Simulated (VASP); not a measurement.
A run of VASP 6.6.1 is set up as follows.

File INCAR:

```
SYSTEM = PtS2
PREC = Accurate
ENCUT = 400
EDIFF = 1E-6
ISMEAR = 0
SIGMA = 0.01
LREAL = .FALSE.
LASPH = .TRUE.
NELM = 200
ALGO = Normal
ISIF = 2
LWAVE = .FALSE.
LCHARG = .FALSE.
MAGMOM = 0 0 0 0 0 0 0 0 0
LORBIT = 11
LSORBIT = .TRUE.
GGA_COMPAT = .FALSE.
LORBMOM = .TRUE.
LMAXMIX = 4
LDIPOL = .TRUE.
IDIPOL = 3
DIPOL = 0.5 0.5 0.303
GGA = PE
NBANDS = 35
NELMDL = -8
```

KPOINTS

```
Automatic mesh
0
G
  6 6 1
  0 0 0
```

Contents of POSCAR:

```
PtS2
1.0
    3.5380032266      0.0000000000      0.0000000000
   -1.7690016133      3.0640006729      0.0000000000
    0.0000000000      0.0000000000     29.6849614792
Pt S
1 2
Direct
    0.0000000000      0.0000000000      0.3031838194
    0.3333333333      0.6666666667      0.3449445073
    0.6666666667      0.3333333333      0.2614231315
```

Potentials or basis: VASP PAW PBE potentials, release 64 (Pt, S).

Command:

```bash
$ cat potpaw_PBE.64/Pt/POTCAR potpaw_PBE.64/S/POTCAR > POTCAR
$ mpirun -np 1 vasp_ncl > vasp.out
```

**Question.** Predict the net moment.

**Answer.** 0.00 μB per cell.

**Question.** Estimate the largest force.

**Answer.** 0.117 eV/Å.

Moments on the atoms (μB; x, y, z):
```
Pt  0.00 0.00 0.00
S   0.00 0.00 0.00
S   0.00 0.00 0.00
```

Run time: the PBE single point with spin-orbit coupling behind this (3 atoms in its input) took 4.7 min (wall time) on one MPI rank of AMD EPYC 7R43 (Zen 3). The host was shared with other jobs, which can slow a run.
